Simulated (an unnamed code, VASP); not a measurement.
# Two plane-wave programs on Ga

```xyz
1
Lattice="0.0000 2.0916 2.0916 2.0916 0.0000 2.0916 2.0916 2.0916 0.0000" Properties=species:S:1:pos:R:3 pbc="T T T"
Ga    0.0000    0.0000    0.0000
```

Alike in both runs: functional PBE; k mesh 6 × 6 × 6; occupations gaussian, width 0.1 eV; no spin polarisation.

The unnamed code relaxed the structure, and its values are those at the end. VASP's run is a single point on that final structure, the one shown.

|  | VASP | unnamed code |
| --- | --- | --- |
| version | VASP 6.6.1 | unnamed code |
| potentials or method | VASP PAW PBE potentials, release 64 (Ga_d), cutoff 520 eV | scalar-relativistic, plane waves, PAW |
| valence electrons in the cell | 13 | 13 |

|  | VASP | unnamed code | unnamed code less VASP |
| --- | --- | --- | --- |
| gap on the k mesh at the Fermi level (eV) | none | none | - |
| pressure (GPa) | 0.2 | 0.0 | -0.23 |

A gap of «none» marks a metal or a gap that the smearing closes.

The k mesh is coarse, so the values compare programs but aren't converged.

Cost of the runs:

|  | unnamed code | VASP |
| --- | --- | --- |
| wall time | 6.5 s | not given |
| run on | 2 threads | 1 core |
| processor | Arm Neoverse V1 | Intel Xeon 8259CL |
| launch command | `dft run input.yaml --threads 2 --pin off --max-ram 5120MiB --backend cpu --events-out ev --progress --plain --runs-dir out` | `mpirun -np 1 vasp_std > vasp.out` |

Each time is that of a single run on a host shared with other jobs, which can slow it. The unnamed code's time covers its whole relaxation, of 12 steps. The unnamed code was a development build.
